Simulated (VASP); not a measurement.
# Hf3Cu (Fm-3m) in VASP: single point with PBE

Aim: the single point of Hf3Cu with PBE.

All numbers are computed with VASP 6.6.1; they aren't measurements. Logs are shortened: lines on timing, memory, paths and dates and some standing lists are left out, and cuts for length are marked.

## Step 1: The cell of the first run

The structure is cubic, space group Fm-3m (No. 225). The conventional cell has a = 6.757 Å, b = 6.757 Å, c = 6.757 Å, α = 90.00°, β = 90.00°, γ = 90.00°. Hf (site symmetry m-3m) has 8 Hf at 2.93 Å and 6 Cu at 3.38 Å within 3.9 Å. Within 3.9 Å of Hf (site symmetry -43m) lie 10 Hf at 2.93 to 3.38 Å and 4 Cu at 2.93 Å. Within 3.9 Å of Cu (site symmetry m-3m) lie 14 Hf at 2.93 to 3.38 Å.

The cell was generated, and may not be a known phase.

## Step 2: Single point, PBE

Input file INCAR:

```
  ALGO = Normal
  EDIFF = 1E-6
  ENCUT = 600
  GGA = PE
  GGA_COMPAT = False
  ISIF = 2
  ISMEAR = 0
  LASPH = True
  LCHARG = False
  LREAL = False
  LWAVE = False
  NBANDS = 28
  NELM = 120
  PREC = Accurate
  SIGMA = 0.2
```

Input file KPOINTS:

```
k-points
0
Gamma
  5 5 5
```

Input file POSCAR:

```
Hf3Cu
1.0
    0.0000000000      3.3787368274      3.3787368274
    3.3787368274      0.0000000000      3.3787368274
    3.3787368274      3.3787368274      0.0000000000
Hf Cu
3 1
Direct
    0.5000000000      0.5000000000      0.5000000000
    0.2500000000      0.2500000000      0.2500000000
    0.7500000000      0.7500000000      0.7500000000
    0.0000000000      0.0000000000      0.0000000000
```

Potentials or basis: VASP PAW PBE potentials, release 64 (Hf_pv, Cu).

Command:

```
cat potpaw_PBE.64/Hf_pv/POTCAR potpaw_PBE.64/Cu/POTCAR > POTCAR
mpirun -np 1 vasp_std > vasp.out
```

OUTCAR:

```text
EDIFF = 1E-6
   ENCUT = 600
   GGA = PE
   ISIF = 2
   ISMEAR = 0
   LASPH = True
   LREAL = False
   NELM = 120
   PREC = Accurate

 ion  position               nearest neighbor table
   1  0.500  0.500  0.500-   2 2.93   2 2.93   2 2.93   3 2.93   3 2.93   3 2.93   3 2.93   2 2.93

   2  0.250  0.250  0.250-   4 2.93   4 2.93   4 2.93   1 2.93   1 2.93   1 2.93   4 2.93   1 2.93
                             3 3.38   3 3.38   3 3.38   3 3.38   3 3.38   3 3.38
   3  0.750  0.750  0.750-   1 2.93   1 2.93   1 2.93   4 2.93   4 2.93   4 2.93   4 2.93   1 2.93
                             2 3.38   2 3.38   2 3.38   2 3.38   2 3.38   2 3.38
   4  0.000  0.000  0.000-   3 2.93   3 2.93   3 2.93   2 2.93   2 2.93   2 2.93   3 2.93   2 2.93

  LATTYP: Found a face centered cubic cell.
 ALAT       =     6.7574736548

  Lattice vectors:

 A1 = (   0.0000000000,   3.3787368274,   3.3787368274)
 A2 = (   3.3787368274,   0.0000000000,   3.3787368274)
 A3 = (   3.3787368274,   3.3787368274,   0.0000000000)

Analysis of symmetry for initial positions (statically):
=====================================================================
 Subroutine PRICEL returns:
 Original cell was already a primitive cell.

 Routine SETGRP: Setting up the symmetry group for a
 face centered cubic supercell.

 Subroutine GETGRP returns: Found 48 space group operations
 (whereof 48 operations were pure point group operations)
 out of a pool of 48 trial point group operations.

The static configuration has the point symmetry O_h .

Analysis of symmetry for dynamics (positions and initial velocities):
=====================================================================
 Subroutine PRICEL returns:
 Original cell was already a primitive cell.

 Routine SETGRP: Setting up the symmetry group for a
 face centered cubic supercell.

 Subroutine GETGRP returns: Found 48 space group operations
 (whereof 48 operations were pure point group operations)
 out of a pool of 48 trial point group operations.

The dynamic configuration has the point symmetry O_h .

 Subroutine INISYM returns: Found 48 space group operations
 (whereof 48 operations are pure point group operations),
 and found     1 'primitive' translations

----------------------------------------------------------------------------------------

                                     Primitive cell

  volume of cell :      77.1424

  direct lattice vectors                    reciprocal lattice vectors
     0.000000000  3.378736827  3.378736827    -0.147984299  0.147984299  0.147984299
     3.378736827  0.000000000  3.378736827     0.147984299 -0.147984299  0.147984299
     3.378736827  3.378736827  0.000000000     0.147984299  0.147984299 -0.147984299

  length of vectors
     4.778255445  4.778255445  4.778255445     0.256316324  0.256316324  0.256316324

  position of ions in fractional coordinates (direct lattice)
     0.500000000  0.500000000  0.500000000
     0.250000000  0.250000000  0.250000000
     0.750000000  0.750000000  0.750000000
     0.000000000  0.000000000  0.000000000

  ion indices of the primitive-cell ions
   primitive index   ion index
                 1           1
                 2           2
                 3           3
                 4           4

----------------------------------------------------------------------------------------

 KPOINTS: k-points

Automatic generation of k-mesh.
 Grid dimensions read from file:
 generate k-points for:    5    5    5

 Generating k-lattice:

  Cartesian coordinates                     Fractional coordinates (reciprocal lattice)
    -0.029596860  0.029596860  0.029596860     0.200000000  0.000000000  0.000000000
     0.029596860 -0.029596860  0.029596860     0.000000000  0.200000000  0.000000000
     0.029596860  0.029596860 -0.029596860     0.000000000  0.000000000  0.200000000

  Length of vectors
     0.051263265  0.051263265  0.051263265

  Shift w.r.t. Gamma in fractional coordinates (k-lattice)
     0.000000000  0.000000000  0.000000000

 Subroutine IBZKPT returns following result:
 ===========================================

 Found     10 irreducible k-points:

 Following reciprocal coordinates:
            Coordinates               Weight
  0.000000  0.000000  0.000000      1.000000
  0.200000  0.000000  0.000000      8.000000
  0.400000  0.000000  0.000000      8.000000
  0.200000  0.200000  0.000000      6.000000
  0.400000  0.200000  0.000000     24.000000
 -0.400000  0.200000  0.000000     24.000000
 -0.200000  0.200000  0.000000     12.000000
  0.400000  0.400000  0.000000      6.000000
 -0.400000  0.400000  0.000000     12.000000
 -0.400000  0.400000  0.200000     24.000000
   k-points           NKPTS =     10   k-points in BZ     NKDIM =     10   number of bands    NBANDS=     28
   number of dos      NEDOS =    301   number of ions     NIONS =      4
   total plane-waves  NPLWV =  64000
   dimension x,y,z NGX =    40 NGY =   40 NGZ =   40
   dimension x,y,z NGXF=    80 NGYF=   80 NGZF=   80
   ions per type =               3   1
   NGX,Y,Z   is equivalent  to a cutoff of  13.92, 13.92, 13.92 a.u.
   NGXF,Y,Z  is equivalent  to a cutoff of  27.83, 27.83, 27.83 a.u.
 SYSTEM =  unknown system
   PREC   = accura    normal or accurate (medium, high low for compatibility)
   ISTART =      0    job   : 0-new  1-cont  2-samecut
   ICHARG =      2    charge: 1-file 2-atom 10-const
   ISPIN  =      1    spin polarized calculation?
   LNONCOLLINEAR =      F non collinear calculations
   LSORBIT =      F    spin-orbit coupling
   LASPH  =      T    aspherical Exc in radial PAW
   ENCUT  =  600.0 eV  44.10 Ry    6.64 a.u.   9.54  9.54  9.54*2*pi/ulx,y,z
   NELM   =    120;   NELMIN=  2; NELMDL= -5     # of ELM steps
   EDIFF  = 0.1E-05   stopping-criterion for ELM
   LREAL  =      F    real-space projection
   EDIFFG = 0.1E-04   stopping-criterion for IOM
   NSW    =      0    number of steps for IOM
   IBRION =     -1    ionic relax: 0-MD 1-quasi-New 2-CG
   NFREE  =      0    steps in history (QN), initial steepest desc. (CG)
   ISIF   =      2    stress and relaxation
   ISYM   =      2    0-nonsym 1-usesym 2-fastsym
   POTIM  = 0.5000    time-step for ionic-motion
   TEBEG  =    0.0;   TEEND  =   0.0 temperature during run
   PSTRESS=    0.0 pullay stress
   NELECT =      41.0000    total number of electrons
   NUPDOWN=      -1.0000    fix difference up-down
   EMIN   =  10.00;   EMAX   =-10.00  energy-range for DOS
   EFERMI =   0.00;   METHOD = LEGACY
   ISMEAR =     0;   SIGMA  =   0.20  broadening in eV -4-tet -1-fermi 0-gaus
   EFERMI_NEDOS =   21; number of points for ismear=-14 and -15
   IALGO  =     38    algorithm
   IMIX   =      4    mixing-type and parameters
     AMIX     =   0.40;   BMIX     =  1.00
     AMIX_MAG =   1.60;   BMIX_MAG =  1.00
  volume/ion in A,a.u.               =      19.29       130.15
  Fermi-wavevector in a.u.,A,eV,Ry     =   1.326086  2.505940 23.925907  1.758505
  Thomas-Fermi vector in A             =   2.455499
   LORBIT       =      0    0 simple, 1 ext, 2 COOP (PROOUT), +10 PAW based schemes
   GGA     = PE    functional components
   LHFCALC =     F    Hartree Fock is set to
   AEXX    =    0.0000 exact exchange contribution
   IVDW    =     0    specifies the selected vdW correction
   LEPSILON=     F    determine dielectric tensor
   LRPA    =     F    only Hartree local field effects (RPA)
 non-spin polarized calculation
 Gauss-broadening in eV      SIGMA  =   0.20
  energy-cutoff  :      600.00
  volume of cell :       77.14
 maximum number of plane-waves:      2637
 NGX is ok and might be reduce to    40

 number of electron      41.0000009 magnetization

 Free energy of the ion-electron system (eV)
  ---------------------------------------------------
  ext. energy  EPLUGINS =         0.00000000
  ---------------------------------------------------
  free energy    TOTEN  =       -32.76278547 eV

  energy without entropy =      -32.65074014  energy(sigma->0) =      -32.70676281

 E-fermi :   5.2263     XC(G=0): -11.6028

 val. band max:        5.2093707364   @ k =   0.2000   0.0000   0.0000
 cond. band min:       5.3338892282   @ k =   0.4000   0.2000   0.0000
 fundamental gap:      0.1245184918
 Fermi energy:         5.2263355130

 k-point     1 :       0.0000    0.0000    0.0000
  band No.  band energies     occupation
      1     -25.2090      2.00000
      2     -25.2090      2.00000
      3     -25.2090      2.00000
      4     -25.2051      2.00000
      5     -25.2051      2.00000
      6     -25.2051      2.00000
[... 20 lines left out ...]
     27       9.8285      0.00000
     28      10.4597      0.00000

 k-point     2 :       0.2000    0.0000    0.0000
  band No.  band energies     occupation
      1     -25.3111      2.00000
      2     -25.2822      2.00000
      3     -25.2822      2.00000
      4     -25.1452      2.00000
      5     -25.1452      2.00000
      6     -25.0756      2.00000
[... 20 lines left out ...]
     27      10.2833      0.00000
     28      10.3575      0.00000

 k-point     3 :       0.4000    0.0000    0.0000
  band No.  band energies     occupation
      1     -25.3326      2.00000
      2     -25.3326      2.00000
      3     -25.2949      2.00000
      4     -25.1162      2.00000
      5     -25.1162      2.00000
      6     -25.0924      2.00000
[... 20 lines left out ...]
     27      10.1506      0.00000
     28      10.1759      0.00000

 k-point     4 :       0.2000    0.2000    0.0000
  band No.  band energies     occupation
      1     -25.3596      2.00000
      2     -25.3596      2.00000
      3     -25.2227      2.00000
      4     -25.1259      2.00000
      5     -25.0801      2.00000
      6     -25.0801      2.00000
[... 20 lines left out ...]
     27       9.4056      0.00000
     28      10.1811      0.00000

 k-point     5 :       0.4000    0.2000    0.0000
  band No.  band energies     occupation
      1     -25.4046      2.00000
      2     -25.3911      2.00000
      3     -25.2636      2.00000
      4     -25.0852      2.00000
      5     -25.0541      2.00000
      6     -25.0540      2.00000
[... 20 lines left out ...]
     27       9.1650      0.00000
     28       9.8265      0.00000

 k-point     6 :      -0.4000    0.2000    0.0000
  band No.  band energies     occupation
      1     -25.3840      2.00000
      2     -25.3815      2.00000
      3     -25.2731      2.00000
      4     -25.1560      2.00000
      5     -25.0766      2.00000
      6     -25.0239      2.00000
[... 20 lines left out ...]
     27       9.1133      0.00000
     28       9.7785      0.00000

 k-point     7 :      -0.2000    0.2000    0.0000
  band No.  band energies     occupation
      1     -25.3629      2.00000
      2     -25.3236      2.00000
      3     -25.3051      2.00000
      4     -25.1336      2.00000
      5     -25.0972      2.00000
      6     -25.0346      2.00000
[... 20 lines left out ...]
     27       9.2862      0.00000
     28      10.2138      0.00000

 k-point     8 :       0.4000    0.4000    0.0000
  band No.  band energies     occupation
      1     -25.4681      2.00000
      2     -25.4681      2.00000
      3     -25.2519      2.00000
      4     -25.0062      2.00000
      5     -25.0062      2.00000
      6     -24.9951      2.00000
[... 20 lines left out ...]
     27       9.1191      0.00000
     28       9.6191      0.00000

 k-point     9 :      -0.4000    0.4000    0.0000
  band No.  band energies     occupation
      1     -25.4578      2.00000
      2     -25.4548      2.00000
      3     -25.2424      2.00000
      4     -25.1103      2.00000
      5     -25.0162      2.00000
      6     -24.9774      2.00000
[... 20 lines left out ...]
     27       8.6727      0.00000
     28       9.0864      0.00000

 k-point    10 :      -0.4000    0.4000    0.2000
  band No.  band energies     occupation
      1     -25.4727      2.00000
      2     -25.3470      2.00000
      3     -25.2788      2.00000
      4     -25.1769      2.00000
      5     -25.0115      2.00000
      6     -24.9926      2.00000
[... 20 lines left out ...]
     27       8.7266      0.00000
     28       9.6470      0.00000

------------------------ aborting loop because EDIFF is reached ----------------------------------------

  FORCE on cell =-STRESS in cart. coord.  units (eV):
  Direction    XX          YY          ZZ          XY          YZ          ZX
  --------------------------------------------------------------------------------------
  -------------------------------------------------------------------------------------
  Total        0.1656088      0.1656088      0.1656088      0.0000000     -0.0000000      0.0000000
  in kB        3.4395437      3.4395437      3.4395437      0.0000000     -0.0000000      0.0000000
  external PRESSURE =       3.4395437 kB  Pullay stress =       0.0000000 kB

 VOLUME and BASIS-vectors are now :
 -----------------------------------------------------------------------------
  energy-cutoff  :      600.00
  volume of cell :       77.14
      direct lattice vectors                 reciprocal lattice vectors
     0.000000000  3.378736827  3.378736827    -0.147984299  0.147984299  0.147984299
     3.378736827  0.000000000  3.378736827     0.147984299 -0.147984299  0.147984299
     3.378736827  3.378736827  0.000000000     0.147984299  0.147984299 -0.147984299

 POSITION                                       TOTAL-FORCE (eV/Angst)
 -----------------------------------------------------------------------------------
      3.37874      3.37874      3.37874        -0.000000     -0.000000     -0.000000
      1.68937      1.68937      1.68937         0.000000     -0.000000      0.000000
      5.06811      5.06811      5.06811        -0.000000      0.000000     -0.000000
      0.00000      0.00000      0.00000        -0.000000     -0.000000     -0.000000
 -----------------------------------------------------------------------------------
    total drift:                               -0.000000      0.000000      0.000000

  FREE ENERGIE OF THE ION-ELECTRON SYSTEM (eV)
  ---------------------------------------------------
  free  energy   TOTEN  =       -32.7627854671 eV

  energy  without entropy=      -32.6507401446  energy(sigma->0) =      -32.70676281
```

It took 83 s on 1 thread of Intel Xeon (Emerald Rapids), shared host; peak memory 0.24 GiB.

What came out:

```yaml
Free_energy: -32.7628 eV
Pressure: 0.3 GPa
Band_gap_on_the_k_mesh: zero (an odd number of electrons rules out a gap without spin polarisation)
```

Caveat: spin-orbit coupling is left out, which moves the levels of the heavy elements.

The gap in the log of VASP goes by the Fermi energy; the results here count the filled bands.